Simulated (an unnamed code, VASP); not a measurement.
Two plane-wave programs on TePd

Contents of INCAR:

```
ALGO = Normal
EDIFF = 1E-6
ENCUT = 500
GGA_COMPAT = F
ISIF = 2
ISMEAR = -1
LASPH = T
LCHARG = F
LREAL = F
LWAVE = F
NBANDS = 24
NELM = 120
PREC = Accurate
SIGMA = 0.1
```

KPOINTS

```
k-points
0
Gamma
  7 7 5
```

Contents of POSCAR:

```
TePd
1.0
    4.1521000000      0.0000000000      0.0000000000
   -2.0760500000      3.5958240791      0.0000000000
    0.0000000000      0.0000000000      5.6719000000
Te Pd
2 2
Direct
    0.6666666667      0.3333333333      0.7500000000
    0.3333333333      0.6666666667      0.2500000000
    0.0000000000      0.0000000000      0.5017630776
    0.0000000000      0.0000000000      0.0000000000
```

Input for the unnamed code:

```yaml
crystal:
  lattice:
    - [4.1521, 0.0, 0.0]
    - [-2.07605, 3.5958240791, 0.0]
    - [0.0, 0.0, 5.6719]
  atoms:
    - { symbol: Te, position: [0.6666666667, 0.3333333333, 0.75] }
    - { symbol: Te, position: [0.3333333333, 0.6666666667, 0.25] }
    - { symbol: Pd, position: [0.0, 0.0, 0.5017630776] }
    - { symbol: Pd, position: [0.0, 0.0, 0.0] }
hamiltonian:
  xc: lda
  pseudopotentials: { kind: paw }
kpoints:
  mp_grid: { grid: [7, 7, 5] }
scf:
  occupations: { method: fermi_dirac, width: 0.1 }
  convergence: { dr2_threshold: 1.0e-11 }
basis:
  ecutwfc: 600
output:
  forces: true
```

Alike in both runs: task single point; functional LDA; k mesh 7 × 7 × 5; occupations fermi-dirac, width 0.1 eV; no spin polarisation.

|  | VASP | unnamed code |
| --- | --- | --- |
| version | VASP 6.6.1 | unnamed code |
| potentials or method | VASP PAW LDA potentials, release 64 (Te, Pd), cutoff 500 eV | scalar-relativistic, plane waves, PAW |
| valence electrons in the cell | 32 | 68 |

|  | VASP | unnamed code | unnamed code less VASP |
| --- | --- | --- | --- |
| rms of the force components (eV/Å) | 0.024 | 0.024 | -0.0002 |

LDA's correlation is that of Perdew and Zunger in VASP and of Perdew and Wang (1992) in the unnamed code. Atom by atom the forces differ by 0.000 eV/Å (rms over components). VASP's potentials hold 32 valence electrons a cell and the unnamed code's 68, so a difference there can come from the potentials and not from the codes.

Spin-orbit coupling is off throughout.

Time and hardware:

- unnamed code: 17 s of wall time on 2 threads of an Arm Neoverse N1, started by `dft run input.yaml --threads 2 --pin off --max-ram 6144MiB --backend cpu --events-out ev --progress --plain --runs-dir out`.

Each run was timed once on a host shared with other jobs, which can slow it. A run may also have computed things that aren't shown. The unnamed code was a development build.
